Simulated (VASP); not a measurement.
# MgTe (F-43m) in VASP: single point with PBEsol

Aim: the single point of MgTe with PBEsol.

Everything below comes from runs of VASP 6.6.1. Logs are shortened: lines on timing, memory, paths and dates and some standing lists are left out, and cuts for length are marked.

**1. The cell of the first run**

It takes space group F-43m (No. 216, cubic). The conventional cell has a = 6.464 Å, b = 6.464 Å, c = 6.464 Å, α = 90.00°, β = 90.00°, γ = 90.00°. Within 3.7 Å of Mg (site symmetry -43m) lie 4 Te at 2.80 Å. Within 3.7 Å of Te (site symmetry -43m) lie 4 Mg at 2.80 Å.

**2. Single point, PBEsol**

INCAR

```
ALGO = Normal
EDIFF = 1E-6
ENCUT = 600
GGA = PS
GGA_COMPAT = F
ISIF = 2
ISMEAR = 0
LASPH = T
LCHARG = F
LREAL = F
LWAVE = F
NBANDS = 46
NELM = 120
PREC = Accurate
SIGMA = 0.01
```

KPOINTS

```
k-points
0
Gamma
  2 2 2
```

POSCAR

```
MgTe
1.0
    9.1414740000      0.0000000000      0.0000000000
    4.5707370000      7.9167487120      0.0000000000
    4.5707370000      2.6389162373      7.4639822656
Mg Te
8 8
Direct
    0.0000000000      0.0000000000      0.0000000000
    0.0000000000      0.0000000000      0.5000000000
    0.0000000000      0.5000000000      0.0000000000
    0.0000000000      0.5000000000      0.5000000000
    0.5000000000      0.0000000000      0.0000000000
    0.5000000000      0.0000000000      0.5000000000
    0.5000000000      0.5000000000      0.0000000000
    0.5000000000      0.5000000000      0.5000000000
    0.3750000000      0.3750000000      0.3750000000
    0.3750000000      0.3750000000      0.8750000000
    0.3750000000      0.8750000000      0.3750000000
    0.3750000000      0.8750000000      0.8750000000
    0.8750000000      0.3750000000      0.3750000000
    0.8750000000      0.3750000000      0.8750000000
    0.8750000000      0.8750000000      0.3750000000
    0.8750000000      0.8750000000      0.8750000000
```

Potentials or basis: VASP PAW PBE potentials, release 64 (Mg, Te).

Started as:

```bash
cat potpaw_PBE.64/Mg/POTCAR potpaw_PBE.64/Te/POTCAR > POTCAR
mpirun -np 1 vasp_std > vasp.out
```

OUTCAR:

```text
EDIFF = 1E-6
   ENCUT = 600
   GGA = PS
   ISIF = 2
   ISMEAR = 0
   LASPH = T
   LREAL = F
   NELM = 120
   PREC = Accurate

 ion  position               nearest neighbor table
   1  0.000  0.000  0.000-  15 2.80  14 2.80  12 2.80  16 2.80
   2  0.000  0.000  0.500-  16 2.80  13 2.80  11 2.80  15 2.80
   3  0.000  0.500  0.000-  13 2.80  16 2.80  10 2.80  14 2.80
   4  0.000  0.500  0.500-  14 2.80  15 2.80   9 2.80  13 2.80
   5  0.500  0.000  0.000-  11 2.80  10 2.80  16 2.80  12 2.80
   6  0.500  0.000  0.500-  12 2.80   9 2.80  15 2.80  11 2.80
[... 8 lines left out ...]
  15  0.875  0.875  0.375-   1 2.80   4 2.80   6 2.80   2 2.80
  16  0.875  0.875  0.875-   2 2.80   3 2.80   5 2.80   1 2.80
[... 6 lines left out ...]
 A1 = (   9.1414740000,   0.0000000000,   0.0000000000)
 A2 = (   4.5707370000,   7.9167487120,   0.0000000000)
 A3 = (   4.5707370000,   2.6389162373,   7.4639822656)

Analysis of symmetry for initial positions (statically):
=====================================================================
 Subroutine PRICEL returns following result:

  LATTYP: Found a face centered cubic cell.
 ALAT       =     6.4639982554

  Lattice vectors:

 A1 = (   4.5707370000,   0.0000000000,   0.0000000000)
 A2 = (   2.2853685000,   3.9583743560,   0.0000000000)
 A3 = (   2.2853685000,   1.3194581187,   3.7319911328)

   8 primitive cells build up your supercell.

 Routine SETGRP: Setting up the symmetry group for a
 face centered cubic supercell.

 Subroutine GETGRP returns: Found 24 space group operations
 (whereof 24 operations were pure point group operations)
 out of a pool of 48 trial point group operations.

The static configuration has the point symmetry T_d .

Analysis of symmetry for dynamics (positions and initial velocities):
=====================================================================
 Subroutine PRICEL returns following result:

  LATTYP: Found a face centered cubic cell.
 ALAT       =     6.4639982554

  Lattice vectors:

 A1 = (   4.5707370000,   0.0000000000,   0.0000000000)
 A2 = (   2.2853685000,   3.9583743560,   0.0000000000)
 A3 = (   2.2853685000,   1.3194581187,   3.7319911328)

   8 primitive cells build up your supercell.

 Routine SETGRP: Setting up the symmetry group for a
 face centered cubic supercell.

 Subroutine GETGRP returns: Found 24 space group operations
[... 76 lines left out ...]
   LNONCOLLINEAR =      F non collinear calculations
   LSORBIT =      F    spin-orbit coupling
   LASPH  =      T    aspherical Exc in radial PAW
   ENCUT  =  600.0 eV  44.10 Ry    6.64 a.u.  18.26 18.26 18.26*2*pi/ulx,y,z
   NELM   =    120;   NELMIN=  2; NELMDL= -5     # of ELM steps
   EDIFF  = 0.1E-05   stopping-criterion for ELM
   LREAL  =      F    real-space projection
[... 7 lines left out ...]
   TEBEG  =    0.0;   TEEND  =   0.0 temperature during run
   PSTRESS=    0.0 pullay stress
   NELECT =      64.0000    total number of electrons
   NUPDOWN=      -1.0000    fix difference up-down
   EMIN   =  10.00;   EMAX   =-10.00  energy-range for DOS
   EFERMI =   0.00;   METHOD = LEGACY
   ISMEAR =     0;   SIGMA  =   0.01  broadening in eV -4-tet -1-fermi 0-gaus
   EFERMI_NEDOS =   21; number of points for ismear=-14 and -15
   IALGO  =     38    algorithm
   IMIX   =      4    mixing-type and parameters
     AMIX     =   0.40;   BMIX     =  1.00
     AMIX_MAG =   1.60;   BMIX_MAG =  1.00
  volume/ion in A,a.u.               =      33.76       227.83
  Fermi-wavevector in a.u.,A,eV,Ry     =   0.804063  1.519459  8.796409  0.646518
  Thomas-Fermi vector in A             =   1.912049
   LORBIT       =      0    0 simple, 1 ext, 2 COOP (PROOUT), +10 PAW based schemes
   GGA     = PS    functional components
   LHFCALC =     F    Hartree Fock is set to
   AEXX    =    0.0000 exact exchange contribution
   IVDW    =     0    specifies the selected vdW correction
   LEPSILON=     F    determine dielectric tensor
   LRPA    =     F    only Hartree local field effects (RPA)
 non-spin polarized calculation
 Gauss-broadening in eV      SIGMA  =   0.01
  energy-cutoff  :      600.00
  volume of cell :      540.17
 maximum number of plane-waves:     18102
 NGX is ok and might be reduce to    80

 number of electron      64.0000000 magnetization

 Free energy of the ion-electron system (eV)
  ---------------------------------------------------
  ext. energy  EPLUGINS =         0.00000000
  ---------------------------------------------------
  free energy    TOTEN  =       -54.89287403 eV

  energy without entropy =      -54.89287403  energy(sigma->0) =      -54.89287403

 E-fermi :   1.8796     XC(G=0):  -7.9923

 val. band max:        1.7943852520   @ k =   0.0000   0.0000   0.0000
 cond. band min:       4.0859817142   @ k =   0.0000   0.0000   0.0000
 fundamental gap:      2.2915964622
 Fermi energy:         1.8795520614

 k-point     1 :       0.0000    0.0000    0.0000
  band No.  band energies     occupation
      1      -8.4138      2.00000
      2      -7.8237      2.00000
      3      -7.8237      2.00000
      4      -7.8237      2.00000
      5      -7.8237      2.00000
      6      -7.6230      2.00000
[... 130 lines left out ...]
     43       7.3904      0.00000
     44       7.3904      0.00000
 [bands above 44 left out]

------------------------ aborting loop because EDIFF is reached ----------------------------------------

  FORCE on cell =-STRESS in cart. coord.  units (eV):
  Direction    XX          YY          ZZ          XY          YZ          ZX
  --------------------------------------------------------------------------------------
  -------------------------------------------------------------------------------------
  Total       -0.8643889     -0.8643889     -0.8643889      0.0000000      0.0000000     -0.0000000
  in kB       -2.5638115     -2.5638115     -2.5638115      0.0000000      0.0000000     -0.0000000
  external PRESSURE =      -2.5638115 kB  Pullay stress =       0.0000000 kB

 VOLUME and BASIS-vectors are now :
 -----------------------------------------------------------------------------
  energy-cutoff  :      600.00
  volume of cell :      540.17
      direct lattice vectors                 reciprocal lattice vectors
     9.141474000  0.000000000  0.000000000     0.109391549 -0.063157240 -0.044658913
     4.570737000  7.916748712  0.000000000     0.000000000  0.126314480 -0.044658913
     4.570737000  2.638916237  7.463982266     0.000000000  0.000000000  0.133976738

 POSITION                                       TOTAL-FORCE (eV/Angst)
 -----------------------------------------------------------------------------------
      0.00000      0.00000      0.00000        -0.000000     -0.000000     -0.000000
      2.28537      1.31946      3.73199        -0.000000     -0.000000     -0.000000
      2.28537      3.95837      0.00000        -0.000000     -0.000000     -0.000000
      4.57074      5.27783      3.73199        -0.000000     -0.000000     -0.000000
      4.57074      0.00000      0.00000        -0.000000     -0.000000     -0.000000
      6.85611      1.31946      3.73199        -0.000000     -0.000000     -0.000000
[... 8 lines left out ...]
     13.71221      7.91675      2.79899         0.000000      0.000000      0.000000
     15.99758      9.23621      6.53098         0.000000      0.000000      0.000000
 -----------------------------------------------------------------------------------
    total drift:                               -0.000000     -0.000000     -0.000000

  FREE ENERGIE OF THE ION-ELECTRON SYSTEM (eV)
  ---------------------------------------------------
  free  energy   TOTEN  =       -54.8928740265 eV

  energy  without entropy=      -54.8928740265  energy(sigma->0) =      -54.89287403
```

Run time: 5.6 min. Hardware: 1 thread of Intel Xeon 8259CL, shared host; peak memory 0.94 GiB.

What came out:

```yaml
Free_energy: -54.8929 eV
Pressure: -0.3 GPa
Band_gap_on_the_k_mesh: 2.29 eV
```

Caveat: the k points lie up to 0.42 Å⁻¹ apart; the PAW data sets were made with another functional, which shifts forces and pressure a little; spin-orbit coupling is left out, which moves the levels of the heavy elements.
